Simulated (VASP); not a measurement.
# Te (R-3m) in VASP: a series of runs

Te is run at these levels: PBE; tasks: single point.

All numbers are computed with VASP 6.6.1; they aren't measurements. Logs are shortened: lines on timing, memory, paths and dates and some standing lists are left out, and cuts for length are marked.

### 1 The cell of the first run

Symmetry: R-3m, No. 166, trigonal system. Conventional cell: a = 3.008 Å, b = 3.008 Å, c = 7.408 Å, α = 90.00°, β = 90.00°, γ = 120.00°. Te (site symmetry -3m) has 12 Te at 3.01 to 3.02 Å within 4.0 Å.

This isn't the form of Te at room conditions, which is trigonal, of chains.

### 2 Single point, PBE

Input file INCAR:

```
PREC = Accurate ; ENCUT = 520
EDIFF = 1E-6 ; ISMEAR = -1
SIGMA = 0.1 ; LREAL = F
LASPH = T ; NELM = 80
ALGO = Normal ; ISIF = 2
LWAVE = F ; LCHARG = F
GGA = PE ; NBANDS = 13
```

Input file KPOINTS:

```
Automatic mesh
0
Gamma
  12 12 12
```

Input file POSCAR:

```
Te
1.0
    1.5038989185     -0.8682764454      4.9389712231
    0.0000000000      1.7365528908      4.9389712231
   -1.5038989185     -0.8682764454      4.9389712231
Te
2
Direct
    0.2500001398      0.2500001398      0.2500001398
   -0.2500001398     -0.2500001398     -0.2500001398
```

Potentials or basis: VASP PAW PBE potentials, release 64 (Te).

Launch:

```bash
$ cat potpaw_PBE.64/Te/POTCAR > POTCAR
$ mpirun -np 1 vasp_std > vasp.out
```

OUTCAR:

```text
PREC = Accurate
   ENCUT = 520
   EDIFF = 1E-6
   ISMEAR = -1
   LREAL = F
   LASPH = T
   NELM = 80
   ISIF = 2
   GGA = PE

 ion  position               nearest neighbor table
   1  0.250  0.250  0.250-   2 3.02   2 3.02   2 3.02   2 3.02   2 3.02   2 3.02
   2  0.750  0.750  0.750-   1 3.02   1 3.02   1 3.02   1 3.02   1 3.02   1 3.02

  LATTYP: Found a trigonal (rhomboedric) cell.
 ALAT       =     5.2353655732
 COS(alpha) =     0.8349660615

  Lattice vectors:

 A1 = (   1.5038989185,  -0.8682764454,   4.9389712231)
 A2 = (   0.0000000000,   1.7365528908,   4.9389712231)
 A3 = (  -1.5038989185,  -0.8682764454,   4.9389712231)

Analysis of symmetry for initial positions (statically):
=====================================================================
 Subroutine PRICEL returns following result:

  LATTYP: Found a trigonal (rhomboedric) cell.
 ALAT       =     3.0189394809
 COS(alpha) =     0.5036826576

  Lattice vectors:

 A1 = (   0.0000000000,   1.7365528908,  -2.4694897544)
 A2 = (   1.5038989185,  -0.8682764454,  -2.4694814687)
 A3 = (  -1.5038989185,  -0.8682764454,  -2.4694897544)

   2 primitive cells build up your supercell.

 Routine SETGRP: Setting up the symmetry group for a
 trigonal (rhombohedral) supercell.

 Subroutine GETGRP returns: Found 12 space group operations
 (whereof 12 operations were pure point group operations)
 out of a pool of 12 trial point group operations.

The static configuration has the point symmetry D_3d.

Analysis of symmetry for dynamics (positions and initial velocities):
=====================================================================
 Subroutine PRICEL returns following result:

  LATTYP: Found a trigonal (rhomboedric) cell.
 ALAT       =     3.0189394809
 COS(alpha) =     0.5036826576

  Lattice vectors:

 A1 = (   0.0000000000,   1.7365528908,  -2.4694897544)
 A2 = (   1.5038989185,  -0.8682764454,  -2.4694814687)
 A3 = (  -1.5038989185,  -0.8682764454,  -2.4694897544)

   2 primitive cells build up your supercell.

 Routine SETGRP: Setting up the symmetry group for a
 trigonal (rhombohedral) supercell.

 Subroutine GETGRP returns: Found 12 space group operations
 (whereof 12 operations were pure point group operations)
 out of a pool of 12 trial point group operations.

The dynamic configuration has the point symmetry D_3d.

 Subroutine INISYM returns: Found 12 space group operations
 (whereof 12 operations are pure point group operations),
 and found     2 'primitive' translations

----------------------------------------------------------------------------------------

                                     Primitive cell

  volume of cell :      19.3479

  direct lattice vectors                    reciprocal lattice vectors
     0.000000000  1.736552891 -2.469489754     0.000000372  0.383902096 -0.134980801
     1.503898918 -0.868276445 -2.469481469     0.332469525 -0.191951370 -0.134980801
    -1.503898919 -0.868276445 -2.469489754    -0.332468781 -0.191951370 -0.134980801

  length of vectors
     3.018939481  3.018932703  3.018939481     0.406940580  0.406941188  0.406940580

  position of ions in fractional coordinates (direct lattice)
     0.500000000  0.500000000  0.500000000

  ion indices of the primitive-cell ions
   primitive index   ion index
                 1           1

----------------------------------------------------------------------------------------

 KPOINTS: Automatic mesh

Automatic generation of k-mesh.
 Grid dimensions read from file:
 generate k-points for:   12   12   12

 Generating k-lattice:

  Cartesian coordinates                     Fractional coordinates (reciprocal lattice)
     0.027705763 -0.015995930  0.005624203     0.083333333  0.000000000  0.000000000
     0.000000000  0.031991859  0.005624203     0.000000000  0.083333333  0.000000000
    -0.027705763 -0.015995930  0.005624203     0.000000000  0.000000000  0.083333333

  Length of vectors
     0.032482468  0.032482468  0.032482468

  Shift w.r.t. Gamma in fractional coordinates (k-lattice)
     0.000000000  0.000000000  0.000000000

 Subroutine IBZKPT returns following result:
 ===========================================

 Found    189 irreducible k-points:

 Following reciprocal coordinates:
            Coordinates               Weight
  0.000000  0.000000  0.000000      1.000000
  0.083333  0.000000 -0.000000      6.000000
  0.166667 -0.000000 -0.000000      6.000000
  0.250000  0.000000 -0.000000      6.000000
  0.333333  0.000000 -0.000000      6.000000
  0.416667  0.000000 -0.000000      6.000000
[... 16 lines left out ...]
  0.500000  0.166667 -0.000000     12.000000
 -0.416667  0.166667  0.000000     12.000000
 [... further k-points ...]
   k-points           NKPTS =    189   k-points in BZ     NKDIM =    189   number of bands    NBANDS=     13
   number of dos      NEDOS =    301   number of ions     NIONS =      2
   total plane-waves  NPLWV =  64000
   dimension x,y,z NGX =    40 NGY =   40 NGZ =   40
   dimension x,y,z NGXF=    80 NGYF=   80 NGZF=   80
   ions per type =               2
   NGX,Y,Z   is equivalent  to a cutoff of  12.70, 12.70, 12.70 a.u.
   NGXF,Y,Z  is equivalent  to a cutoff of  25.40, 25.40, 25.40 a.u.
 SYSTEM =  unknown system
   PREC   = accura    normal or accurate (medium, high low for compatibility)
   ISTART =      0    job   : 0-new  1-cont  2-samecut
   ICHARG =      2    charge: 1-file 2-atom 10-const
   ISPIN  =      1    spin polarized calculation?
   LNONCOLLINEAR =      F non collinear calculations
   LSORBIT =      F    spin-orbit coupling
   LASPH  =      T    aspherical Exc in radial PAW
   ENCUT  =  520.0 eV  38.22 Ry    6.18 a.u.   9.73  9.73  9.73*2*pi/ulx,y,z
   NELM   =     80;   NELMIN=  2; NELMDL= -5     # of ELM steps
   EDIFF  = 0.1E-05   stopping-criterion for ELM
   LREAL  =      F    real-space projection
   EDIFFG = 0.1E-04   stopping-criterion for IOM
   NSW    =      0    number of steps for IOM
   IBRION =     -1    ionic relax: 0-MD 1-quasi-New 2-CG
   NFREE  =      0    steps in history (QN), initial steepest desc. (CG)
   ISIF   =      2    stress and relaxation
   ISYM   =      2    0-nonsym 1-usesym 2-fastsym
   POTIM  = 0.5000    time-step for ionic-motion
   TEBEG  =    0.0;   TEEND  =   0.0 temperature during run
   PSTRESS=    0.0 pullay stress
   NELECT =      12.0000    total number of electrons
   NUPDOWN=      -1.0000    fix difference up-down
   EMIN   =  10.00;   EMAX   =-10.00  energy-range for DOS
   EFERMI =   0.00;   METHOD = LEGACY
   ISMEAR =    -1;   SIGMA  =   0.10  broadening in eV -4-tet -1-fermi 0-gaus
   EFERMI_NEDOS =   21; number of points for ismear=-14 and -15
   IALGO  =     38    algorithm
   IMIX   =      4    mixing-type and parameters
     AMIX     =   0.40;   BMIX     =  1.00
     AMIX_MAG =   1.60;   BMIX_MAG =  1.00
  volume/ion in A,a.u.               =      19.35       130.57
  Fermi-wavevector in a.u.,A,eV,Ry     =   1.108104  2.094013 16.706512  1.227894
  Thomas-Fermi vector in A             =   2.244627
   LORBIT       =      0    0 simple, 1 ext, 2 COOP (PROOUT), +10 PAW based schemes
   GGA     = PE    functional components
   LHFCALC =     F    Hartree Fock is set to
   AEXX    =    0.0000 exact exchange contribution
   IVDW    =     0    specifies the selected vdW correction
   LEPSILON=     F    determine dielectric tensor
   LRPA    =     F    only Hartree local field effects (RPA)
 non-spin polarized calculation
  energy-cutoff  :      520.00
  volume of cell :       38.70
 maximum number of plane-waves:      1062
   NGX = 19   NGY = 19   NGZ = 19

 number of electron      11.9999999 magnetization

 Free energy of the ion-electron system (eV)
  ---------------------------------------------------
  ext. energy  EPLUGINS =         0.00000000
  ---------------------------------------------------
  free energy    TOTEN  =        -3.53877231 eV

  energy without entropy =       -3.49626515  energy(sigma->0) =       -3.51751873

 E-fermi :  14.1585     XC(G=0): -11.8900

 val. band max:       14.1556665805   @ k =  -0.3333  -0.4167   0.2500
 cond. band min:      14.1810004061   @ k =   0.5000   0.2500   0.1667
 fundamental gap:      0.0253338256
 Fermi energy:        14.1585128356

 k-point     1 :       0.0000    0.0000    0.0000
  band No.  band energies     occupation
      1      -3.5440      2.00000
      2       1.6030      2.00000
      3       4.7708      2.00000
      4      17.3627      0.00000
      5      17.3627      0.00000
      6      19.5626      0.00000
      7      19.7197      0.00000
      8      19.7197      0.00000
      9      23.1625      0.00000
     10      23.3113      0.00000
     11      23.3303      0.00000
     12      23.3303      0.00000
     13      23.8084      0.00000

 k-point     2 :       0.0833    0.0000   -0.0000
  band No.  band energies     occupation
      1      -3.3799      2.00000
      2       1.7120      2.00000
      3       4.9813      2.00000
      4      15.9198      0.00000
      5      16.9919      0.00000
      6      18.4080      0.00000
      7      19.0638      0.00000
      8      19.3888      0.00000
      9      21.5643      0.00000
     10      22.6281      0.00000
     11      23.9278      0.00000
     12      24.1299      0.00000
     13      24.7714      0.00000

 k-point     3 :       0.1667   -0.0000   -0.0000
  band No.  band energies     occupation
      1      -2.8882      2.00000
      2       2.0417      2.00000
      3       5.6019      2.00000
      4      13.2079      1.99985
      5      15.9380      0.00000
      6      16.2011      0.00000
      7      17.8053      0.00000
      8      18.7069      0.00000
      9      20.3786      0.00000
     10      21.9093      0.00000
     11      24.8012      0.00000
     12      25.3999      0.00000
     13      25.6883      0.00000
[... 305 lines left out ...]
 k-point    23 :       0.5000    0.1667   -0.0000
  band No.  band energies     occupation
      1       1.1118      2.00000
      2       3.3413      2.00000
      3       6.6601      2.00000
      4       9.6082      2.00000
      5      10.3031      2.00000
      6      10.8581      2.00000
      7      12.5200      2.00000
      8      13.8797      1.88410
      9      22.1907      0.00000
     10      22.2769      0.00000
     11      22.6531      0.00000
     12      24.3501      0.00000
     13      25.8036      0.00000

 k-point    24 :      -0.4167    0.1667    0.0000
  band No.  band energies     occupation
      1       2.3169      2.00000
      2       2.7159      2.00000
      3       7.1445      2.00000
      4       8.2353      2.00000
      5       9.9696      2.00000
      6      10.9505      2.00000
      7      12.0979      2.00000
      8      13.8325      1.92604
      9      21.9204      0.00000
     10      22.2432      0.00000
     11      23.3394      0.00000
     12      24.1954      0.00000
     13      26.0645      0.00000

 [... further k-points ...]
[... 5 lines left out ...]
  --------------------------------------------------------------------------------------
  -------------------------------------------------------------------------------------
  Total       12.0702348     12.0702348     12.0721443      0.0000000     -0.0000000      0.0000000
  in kB      499.7604545    499.7604544    499.8395172      0.0000000     -0.0000000      0.0000000
  external PRESSURE =     499.7868087 kB  Pullay stress =       0.0000000 kB

 VOLUME and BASIS-vectors are now :
 -----------------------------------------------------------------------------
  energy-cutoff  :      520.00
  volume of cell :       38.70
      direct lattice vectors                 reciprocal lattice vectors
     1.503898919 -0.868276445  4.938971223     0.332469153 -0.191951155  0.067490438
     0.000000000  1.736552891  4.938971223     0.000000000  0.383902310  0.067490438
    -1.503898919 -0.868276445  4.938971223    -0.332469153 -0.191951155  0.067490438

 POSITION                                       TOTAL-FORCE (eV/Angst)
 -----------------------------------------------------------------------------------
      0.00000      0.00000      3.70423         0.000000      0.000000      0.000000
      0.00000      0.00000     11.11268         0.000000      0.000000     -0.000000
 -----------------------------------------------------------------------------------
    total drift:                                0.000000      0.000000     -0.000000

  FREE ENERGIE OF THE ION-ELECTRON SYSTEM (eV)
  ---------------------------------------------------
  free  energy   TOTEN  =        -3.5387723108 eV

  energy  without entropy=       -3.4962651480  energy(sigma->0) =       -3.51751873
```

Wall time 2.8 min (1 thread of Intel Xeon 6975P-C (Granite Rapids), shared host); peak memory 0.28 GiB.

What came out:

* Free energy: -3.5388 eV
* Pressure: 50.0 GPa
* Band gap on the k mesh: zero (bands 6 and 7 overlap by 9.12 eV)

Caveat: the cell stands under pressure; spin-orbit coupling is left out, which moves the levels of the heavy elements.

### 3 Single point, PBE

Input file INCAR:

```
PREC = Accurate
ENCUT = 520
EDIFF = 1E-6
ISMEAR = -1
SIGMA = 0.1
LREAL = F
LASPH = T
NELM = 60
ALGO = Normal
ISIF = 2
LWAVE = F
LCHARG = F
GGA = PE
NBANDS = 13
```

Input file KPOINTS:

```
regular mesh
0
Gamma
  12 12 12
```

Input file POSCAR:

```
Te
1.0
    1.5039161792     -0.8682864109      4.9394497525
    0.0000000000      1.7365728217      4.9394497525
   -1.5039161792     -0.8682864109      4.9394497525
Te
2
Direct
    0.2500000000      0.2500000000      0.2500000000
   -0.2500000000     -0.2500000000     -0.2500000000
```

Potentials or basis: VASP PAW PBE potentials, release 64 (Te).

Launch:

```bash
$ cat potpaw_PBE.64/Te/POTCAR > POTCAR
$ mpirun -np 1 vasp_std > vasp.out
```

Run time: 3 min. Hardware: 1 thread of Intel Xeon 6975P-C (Granite Rapids), shared host; peak memory 0.28 GiB.

The run converged. Its results:

```yaml
Free_energy: -3.5402 eV
Pressure: 49.9 GPa
Band_gap_on_the_k_mesh: zero (bands 6 and 7 overlap by 9.12 eV)
```

Levels at points of the mesh, in eV from the Fermi level:
| k point | band 3 | band 4 | band 5 | band 6 | band 7 | band 8 | band 9 | band 10 |
| --- | --- | --- | --- | --- | --- | --- | --- | --- |
| (0.00, 0.00, 0.00) | -9.39 | 3.20 | 3.20 | 5.40 | 5.56 | 5.56 | 9.00 | 9.15 |
| (0.50, 0.00, 0.00) | -6.86 | -6.86 | -2.63 | -2.63 | 0.35 | 0.35 | 4.74 | 4.74 |
| (0.50, 0.50, 0.00) | -9.37 | -8.23 | -1.39 | -1.27 | 3.07 | 3.11 | 3.33 | 3.44 |
| (0.50, 0.50, 0.50) | -2.68 | -2.68 | 4.10 | 4.10 | 4.10 | 4.10 | 8.34 | 8.34 |

Caveat: the cell stands under pressure; spin-orbit coupling is left out, which moves the levels of the heavy elements.

The gap in the log of VASP goes by the Fermi energy; the results here count the filled bands.